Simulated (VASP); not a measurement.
Input of a VASP 6.6.1 run:

The input INCAR:

```
ALGO = Normal ; EDIFF = 1E-6
ENCUT = 600 ; GGA = PE
GGA_COMPAT = F ; ISIF = 2
ISMEAR = -1 ; LASPH = T
LCHARG = F ; LREAL = F
LWAVE = F ; NBANDS = 24
NELM = 120 ; PREC = Accurate
SIGMA = 0.05
```

The input KPOINTS:

```
k-points
0
Gamma
  10 10 6
```

Contents of POSCAR:

```
TiC
1.0
    2.9012068240      0.0000000000      0.0000000000
   -1.4506034120      2.5125188112      0.0000000000
    0.0000000000      0.0000000000      5.2051427506
Ti C
2 2
Direct
    0.0000000000      0.0000000000      0.0000000000
    0.0000000000      0.0000000000      0.5000000000
    0.3333333333      0.6666666667      0.2500000000
    0.6666666667      0.3333333333      0.7500000000
```

Potentials or basis: VASP PAW PBE potentials, release 64 (Ti_sv, C).

Launch:

```bash
$ cat potpaw_PBE.64/Ti_sv/POTCAR potpaw_PBE.64/C/POTCAR > POTCAR
$ mpirun -np 1 vasp_std > vasp.out
```

Q: What does it give for the band gap on the k mesh?

A: Zero (bands 16 and 17 overlap by 1.39 eV).

Q: Predict the pressure.

A: 37.3 GPa.

Caveat: the cell stands under pressure.

Cost: the PBE single point behind this (4 atoms in its input) took 41 s (wall time) on one MPI rank of Intel Xeon 8481C. The host was shared, so the time is rough.
